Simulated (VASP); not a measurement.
# SiO2 (eos) (P3_221) in VASP: further runs, part 2 of 2

VASP 6.6.1. The steps go on from the part before.

## 5. Relaxation of shape and atoms at fixed volume, LDA (volume scaled by 0.91)

INCAR reads:

```
SYSTEM = SiO2
ALGO = Normal
EDIFF = 1E-7
EDIFFG = -0.01
ENCUT = 600
GGA_COMPAT = .FALSE.
IBRION = 2
ISIF = 4
ISMEAR = 0
LASPH = .TRUE.
LCHARG = .FALSE.
LREAL = .FALSE.
LWAVE = .FALSE.
NELM = 120
NELMIN = 4
NSW = 50
PREC = Accurate
SIGMA = 0.02
```

KPOINTS reads:

```
k-points
0
G
  6 6 4
  0 0 0
```

POSCAR reads:

```
SiO2
1.0
    4.7041357788      0.0000000000      0.0000000000
   -2.3520678894      4.0739010873      0.0000000000
    0.0000000000      0.0000000000      5.2254485342
Si O
3 6
Direct
    0.4556027182      0.0000000000      0.6666666667
    0.0000000000      0.4556027182      0.3333333333
    0.5443972818      0.5443972818      0.0000000000
    0.4055178568      0.2903967321      0.7678678346
    0.2903967321      0.4055178568      0.2321321654
    0.7096032679      0.1151211247      0.4345345013
    0.5944821432      0.8848788753      0.8987988320
    0.8848788753      0.5944821432      0.1012011680
    0.1151211247      0.7096032679      0.5654654987
```

Potentials or basis: VASP PAW LDA potentials, release 64 (Si, O).

On the command line:

```bash
$ cat potpaw_LDA.64/Si/POTCAR potpaw_LDA.64/O/POTCAR > POTCAR
$ mpirun -np 1 vasp_std > vasp.out
```

OUTCAR:

```text
SYSTEM = SiO2
   EDIFF = 1E-7
   EDIFFG = -0.01
   ENCUT = 600
   IBRION = 2
   ISIF = 4
   ISMEAR = 0
   LASPH = .TRUE.
   LREAL = .FALSE.
   NELM = 120
   NELMIN = 4
   NSW = 50
   PREC = Accurate

 ion  position               nearest neighbor table
   1  0.456  0.000  0.667-   4 1.59   9 1.59   7 1.60   6 1.60   3 2.95   3 2.95   2 2.95   2 2.95

   2  0.000  0.456  0.333-   5 1.59   6 1.59   8 1.60   9 1.60   3 2.95   3 2.95   1 2.95   1 2.95

   3  0.544  0.544  0.000-   8 1.59   7 1.59   5 1.60   4 1.60   2 2.95   2 2.95   1 2.95   1 2.95

   4  0.406  0.290  0.768-   1 1.59   3 1.60
   5  0.290  0.406  0.232-   2 1.59   3 1.60
   6  0.710  0.115  0.435-   2 1.59   1 1.60
   7  0.594  0.885  0.899-   3 1.59   1 1.60
   8  0.885  0.594  0.101-   3 1.59   2 1.60
   9  0.115  0.710  0.565-   1 1.59   2 1.60

  LATTYP: Found a hexagonal cell.
 ALAT       =     4.7041357788
 C/A-ratio  =     1.1108200911

  Lattice vectors:

 A1 = (   4.7041357788,   0.0000000000,   0.0000000000)
 A2 = (  -2.3520678894,   4.0739010873,   0.0000000000)
 A3 = (   0.0000000000,   0.0000000000,   5.2254485342)

[... 175 lines left out ...]
  energy-cutoff  :      600.00
  volume of cell :      100.14
 maximum number of plane-waves:      3363
 NGX is ok and might be reduce to    40
   NGX = 19   NGY = 19   NGZ = 21

--------------------------------------- Ionic step        1  -------------------------------------------

 number of electron      48.0000008 magnetization

 Free energy of the ion-electron system (eV)
  ---------------------------------------------------
  ext. energy  EPLUGINS =         0.00000000
  ---------------------------------------------------
  free energy    TOTEN  =       -77.72087040 eV

  energy without entropy =      -77.72087040  energy(sigma->0) =      -77.72087040

------------------------ aborting loop because EDIFF is reached ----------------------------------------

  FORCE on cell =-STRESS in cart. coord.  units (eV):
  Direction    XX          YY          ZZ          XY          YZ          ZX
  --------------------------------------------------------------------------------------
  -------------------------------------------------------------------------------------
  Total        6.5278543      6.5278543      6.7221501      0.0000000      0.0000000      0.0000000
  in kB      104.4400640    104.4400640    107.5486313      0.0000000      0.0000000      0.0000000
  external PRESSURE =     105.4762531 kB  Pullay stress =       0.0000000 kB
[... 288 lines left out ...]
--------------------------------------- Ionic step        8  -------------------------------------------

 number of electron      47.9999999 magnetization

 Free energy of the ion-electron system (eV)
  ---------------------------------------------------
  ext. energy  EPLUGINS =         0.00000000
  ---------------------------------------------------
  free energy    TOTEN  =       -77.78820128 eV

  energy without entropy =      -77.78820128  energy(sigma->0) =      -77.78820128

 E-fermi :   2.0347     XC(G=0): -10.5151

 val. band max:        1.9127125097   @ k =   0.3333   0.3333   0.0000
 cond. band min:       8.0638417680   @ k =   0.0000   0.0000   0.0000
 fundamental gap:      6.1511292583
 Fermi energy:         2.0346610193

 k-point     1 :       0.0000    0.0000    0.0000
  band No.  band energies     occupation
      1     -17.4880      2.00000
      2     -15.7322      2.00000
      3     -15.7322      2.00000
      4     -15.0125      2.00000
      5     -15.0125      2.00000
      6     -14.8758      2.00000
[... 793 lines left out ...]
  FREE ENERGIE OF THE ION-ELECTRON SYSTEM (eV)
  ---------------------------------------------------
  free  energy   TOTEN  =       -77.7882012849 eV

  energy  without entropy=      -77.7882012849  energy(sigma->0) =      -77.78820128

 reached required accuracy - stopping structural energy minimisation
```

OSZICAR:

```text
N       E                     dE             d eps       ncg     rms          rms(c)
DAV:   1     0.317966417258E+03    0.31797E+03   -0.28547E+04  1392   0.175E+03
DAV:   2    -0.692450051268E+02   -0.38721E+03   -0.37862E+03  1858   0.361E+02
[... 79 lines left out ...]
       N       E                     dE             d eps       ncg     rms          rms(c)
DAV:   1    -0.777881601415E+02   -0.14554E-03   -0.65813E-02  1392   0.183E+00    0.573E-02
DAV:   2    -0.777882297374E+02   -0.69596E-04   -0.11979E-03  1632   0.227E-01    0.333E-02
DAV:   3    -0.777882071796E+02    0.22558E-04   -0.25107E-05  1633   0.407E-02    0.165E-02
DAV:   4    -0.777882011317E+02    0.60479E-05   -0.20121E-05  1654   0.344E-02    0.242E-03
DAV:   5    -0.777882013077E+02   -0.17602E-06   -0.33664E-06  1622   0.131E-02    0.172E-03
DAV:   6    -0.777882012849E+02    0.22805E-07   -0.58176E-08  1036   0.191E-03
   8 F= -.77788201E+02 E0= -.77788201E+02  d E =-.186680E-03
```

Wall time 10 min (1 thread of Intel Xeon 8259CL, shared host); peak memory 0.23 GiB.

Results:

| Property | Result |
| --- | --- |
| Free energy | -77.7882 eV |
| Energy gained by relaxing | 7.5 meV/atom |
| Ionic steps | 8 |
| Pressure after relaxing | 4.2 GPa |
| Largest force after relaxing | 0.009 eV/Å |
| Band gap on the k mesh | 6.15 eV, indirect (least direct gap 6.32 eV) |

Forces in eV/Å, atoms in the order of the input:
```
Si   0.009  0.000  0.000
Si  -0.005  0.008  0.000
Si  -0.005 -0.008  0.000
O    0.006  0.004 -0.006
O    0.000  0.007  0.006
O   -0.006  0.003 -0.006
O   -0.006 -0.003  0.006
O    0.000 -0.007 -0.006
O    0.006 -0.004  0.006
```

The path:
| step | energy change (eV) | largest force (eV/Å) | pressure (GPa) | volume (Å³) |
| --- | --- | --- | --- | --- |
| 1 | 0.0000 | 0.4799 | 10.55 | 100.14 |
| 2 | -0.0469 | 0.2014 | 7.31 | 100.14 |
| 3 | -0.0555 | 0.1326 | 5.22 | 100.14 |
| 4 | -0.0623 | 0.1135 | 4.86 | 100.14 |
| 5 | -0.0666 | 0.0907 | 4.24 | 100.14 |
| 6 | -0.0542 | 0.5467 | 4.10 | 100.14 |
| 7 | -0.0671 | 0.0229 | 4.20 | 100.14 |
| 8 | -0.0673 | 0.0094 | 4.24 | 100.14 |

Final structure:
```
Si O
1.0
     4.69301    0.00000    0.00000
    -2.34650    4.06427    0.00000
     0.00000    0.00000    5.25026
Si O
3 6
Direct
  0.45045 0.00000 0.66667
  0.00000 0.45045 0.33333
  0.54955 0.54955 0.00000
  0.40177 0.29720 0.76355
  0.29720 0.40177 0.23645
  0.70280 0.10457 0.43022
  0.59823 0.89543 0.90312
  0.89543 0.59823 0.09688
  0.10457 0.70280 0.56978
```

Levels at points of the mesh, in eV from the valence-band top:
```csv
k point,band 20,band 21,band 22,band 23,band 24,band 25,band 26,band 27,band 28,band 29
"(0.00, 0.00, 0.00)",-1.12,-1.06,-1.06,-0.17,-0.17,6.15,9.11,9.11,10.46,10.46
"(0.50, 0.00, 0.00)",-1.08,-0.88,-0.54,-0.32,-0.02,8.64,9.30,9.45,9.48,10.75
"(0.00, 0.00, 0.50)",-1.43,-1.21,-0.50,-0.50,-0.10,8.22,8.22,9.13,9.50,9.50
"(0.50, 0.00, 0.50)",-0.99,-0.97,-0.95,-0.58,-0.09,9.16,9.62,9.67,9.99,10.19
```

Caveat: the cell differs from its parent crystal (volume scaled by 0.91). A k mesh can miss the band edges.

## 6. Overview

```tsv
task	cell	gap on the mesh (eV)	pressure (GPa)	largest force (eV/Å)
single point	a = 4.918, b = 4.918, c = 5.412 Å, angles 90.0, 90.0, 120.0°, 9 atoms	5.73	-0.6	0.03
single point	a = 4.969, b = 4.969, c = 5.455 Å, angles 90.0, 90.0, 120.0°, 9 atoms	5.65	-1.5	0.01
single point	a = 5.019, b = 5.019, c = 5.499 Å, angles 90.0, 90.0, 120.0°, 9 atoms	5.55	-2.1	0.01
relaxation of shape and atoms at fixed volume	relaxed from a = 4.704, b = 4.704, c = 5.225 Å, angles 90.0, 90.0, 120.0°, 9 atoms	6.15	4.2	0.01
```

Alike in all rows: level LDA; potentials or basis VASP PAW LDA potentials, release 64 (Si, O); no spin polarisation; k mesh 6 × 6 × 4; cutoff (eV) 600; smearing gaussian 0.02 eV.

Absolute energies hang on the potentials; compare differences alone.
